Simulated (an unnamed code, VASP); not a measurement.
## PtSe2 in VASP and in the unnamed code

```
Pt Se
1.0
     3.72400    0.00000    0.00000
    -1.86200    3.22508    0.00000
     0.00000    0.00000    5.06200
Pt Se
1 2
Direct
  0.00000 0.00000 0.00000
  0.33333 0.66667 0.25000
  0.66667 0.33333 0.75000
```

Alike in both runs: task relaxation of cell and atoms; functional PBE; dispersion D3(BJ); k mesh 6 × 6 × 4; occupations gaussian, width 0.05 eV; collinear spin.

|  | VASP | unnamed code |
| --- | --- | --- |
| version | VASP 6.6.1 | unnamed code |
| potentials or method | VASP PAW PBE potentials, release 64 (Pt, Se) | scalar-relativistic, plane waves, PAW |
| plane-wave cutoff (eV) | 600 | 420 |
| valence electrons in the cell | 22 | 50 |

```tsv
	VASP	unnamed code	unnamed code less VASP
gap on the k mesh at the Fermi level, each at its own relaxed structure (eV)	none	none	-
net moment per atom (μB)	0.00	0.00	0.000
relaxed volume (Å³/atom)	19.81	19.89	+0.077
relaxed length of the cell vector where the two differ most in proportion (Å)	4.838	4.862	+0.0239
```

A gap of «none» marks a metal or a gap that the smearing closes. VASP's potentials hold 22 valence electrons a cell and the unnamed code's 50, so a difference there can come from the potentials and not from the codes. The unnamed code's warnings: seeded moment not kept.

Neither program's run includes spin-orbit coupling.

Cost of the runs:

- unnamed code: 8.9 s of wall time on 4 threads of an Arm Neoverse V1, started by `dft run input.yaml --threads 4 --pin off --max-ram 10240MiB --backend cpu --events-out ev --progress --plain --runs-dir out`.

Each run was timed once on a shared host, so it is rough. The unnamed code's time covers its whole relaxation, of 5 steps. The unnamed code was a development build.
